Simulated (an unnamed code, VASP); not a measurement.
**Two plane-wave programs on Bi2TeO3**

The input INCAR:

```
ALGO = Normal
EDIFF = 1E-6
ENCUT = 520
GGA = PE
ISIF = 2
ISMEAR = 0
LASPH = True
LCHARG = False
LREAL = False
LWAVE = False
NBANDS = 36
NELM = 100
PREC = Accurate
SIGMA = 0.1
```

File KPOINTS:

```
k-points
0
Gamma
  6 6 2
```

Contents of POSCAR:

```
Bi2TeO3
1.0
    3.9406022300      0.0000000000      0.0000000000
   -1.9703011100      3.4126616400      0.0000000000
    0.0000000000      0.0000000000      9.5722576000
Bi Te O
2 1 3
Direct
    0.3333333300      0.6666666700      0.6716859900
    0.6666666700      0.3333333300      0.3283140100
    0.0000000000      0.0000000000      0.0000000000
    0.0000000000      0.0000000000      0.5000000000
    0.3333333300      0.6666666700      0.1569260100
    0.6666666700      0.3333333300      0.8430739900
```

Input for the unnamed code:

```yaml
crystal:
  lattice:
    - [3.94060223, 0.0, 0.0]
    - [-1.97030111, 3.41266164, 0.0]
    - [0.0, 0.0, 9.5722576]
  atoms:
    - { symbol: Bi, position: [0.33333333, 0.66666667, 0.67168599] }
    - { symbol: Bi, position: [0.66666667, 0.33333333, 0.32831401] }
    - { symbol: Te, position: [0.0, 0.0, 0.0] }
    - { symbol: O, position: [0.0, 0.0, 0.5] }
    - { symbol: O, position: [0.33333333, 0.66666667, 0.15692601] }
    - { symbol: O, position: [0.66666667, 0.33333333, 0.84307399] }
basis:
  ecutwfc: 420
kpoints:
  mp_grid: { grid: [6, 6, 2] }
hamiltonian:
  xc: pbe
scf:
  occupations: { method: gaussian, width: 0.1 }
  lower_state_search: "off"
output:
  forces: true
  stress: true
  eigenvalues: true
```

Change from the starting cell: species swapped into the In3SbTe2 type (P-3m1, No. 164).

Alike in both runs: task single point; functional PBE; k mesh 6 × 6 × 2; occupations gaussian, width 0.1 eV; no spin polarisation.

|  | VASP | unnamed code |
| --- | --- | --- |
| version | VASP 6.6.1 | unnamed code |
| potentials or method | VASP PAW PBE potentials, release 64 (Bi_d, Te, O) | scalar-relativistic, plane waves, PAW |
| plane-wave cutoff (eV) | 520 | 420 |
| valence electrons in the cell | 54 | 64 |

The unnamed code gave:

| Item | Value |
| --- | --- |
| gap on the k mesh at the Fermi level (eV) | none |
| pressure (GPa) | -12.7 |
| traceless stress, the component that is largest in VASP (GPa) | -0.44 |
| rms of the force components (eV/Å) | 0.127 |

Problem. What did VASP give for the same quantities?

Solution. gap on the k mesh at the Fermi level (eV): none; pressure (GPa): -12.8; traceless stress, the component that is largest in VASP (GPa): -0.44; rms of the force components (eV/Å): 0.125.

Atom by atom the forces differ by 0.003 eV/Å (rms over components). A gap of «none» marks a metal or a gap that the smearing closes. VASP's potentials hold 54 valence electrons a cell and the unnamed code's 64, so a difference there can come from the potentials and not from the codes.

Spin-orbit coupling is off throughout.

Time and hardware:

|  | unnamed code | VASP |
| --- | --- | --- |
| wall time | 3.3 s | not given |
| run on | 1 thread | 1 core |
| processor | Arm Neoverse V2 | virtual AMD Turin |
| launch command | `dft run input.yaml --threads 1 --pin off --max-ram 2560MiB --backend cpu --events-out ev --progress --plain --runs-dir out` | `mpirun -np 1 vasp_std > vasp.out` |

Each run was timed once on a host shared with other jobs, which can slow it. A run may also have computed things that aren't shown. The unnamed code was a development build.
